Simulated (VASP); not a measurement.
Wanted: the native input for a VASP 6.6.1 run.

| Property | Result |
| --- | --- |
| Task | single point |
| Functional | LDA |
| Potentials or basis | VASP PAW LDA potentials, release 64 (Rh_pv, Ir) |
| Cutoff | 500 eV |
| k mesh | 5 × 5 × 5 |
| Occupations | fermi-dirac, width 0.1 eV |
| Spin | no spin polarisation |
| Dipole correction | no |
| Further INCAR settings | ALGO = Normal; EDIFF = 1e-06; NBANDS = 29 |

The structure of Ir3Rh lies in POSCAR:

```
Ir3Rh
1.0
    3.7957918258      0.0000000000      0.0000000000
    0.0000000000      3.7957918258      0.0000000000
    0.0000000000      0.0000000000      3.7957918258
Rh Ir
1 3
Direct
    0.0000000000      0.0000000000      0.0000000000
    0.0000000000      0.5000000000      0.5000000000
    0.5000000000      0.0000000000      0.5000000000
    0.5000000000      0.5000000000      0.0000000000
```

The input as run:

INCAR

```
PREC = Accurate
ENCUT = 500
EDIFF = 1E-6
ISMEAR = -1
SIGMA = 0.1
LREAL = False
LASPH = True
NELM = 120
ALGO = Normal
ISIF = 2
LWAVE = False
LCHARG = True
GGA = CA
LELF = True
LVHAR = True
NBANDS = 29
GGA_COMPAT = False
```

KPOINTS

```
regular mesh
0
Gamma
  5 5 5
```

Potentials or basis: VASP PAW LDA potentials, release 64 (Rh_pv, Ir).

The run is started by

```sh
$ cat potpaw_LDA.64/Rh_pv/POTCAR potpaw_LDA.64/Ir/POTCAR > POTCAR
$ mpirun -np 1 vasp_std > vasp.out
```

It gave:

```yaml
Pressure: 2.6 GPa
Band_gap_on_the_k_mesh: zero (bands 21 and 22 overlap by 2.02 eV)
```

Caveat: spin-orbit coupling is left out, which moves the levels of the heavy elements.

It took 15 s on 1 thread of Intel Xeon 8481C (shared host), peak memory 0.15 GiB.
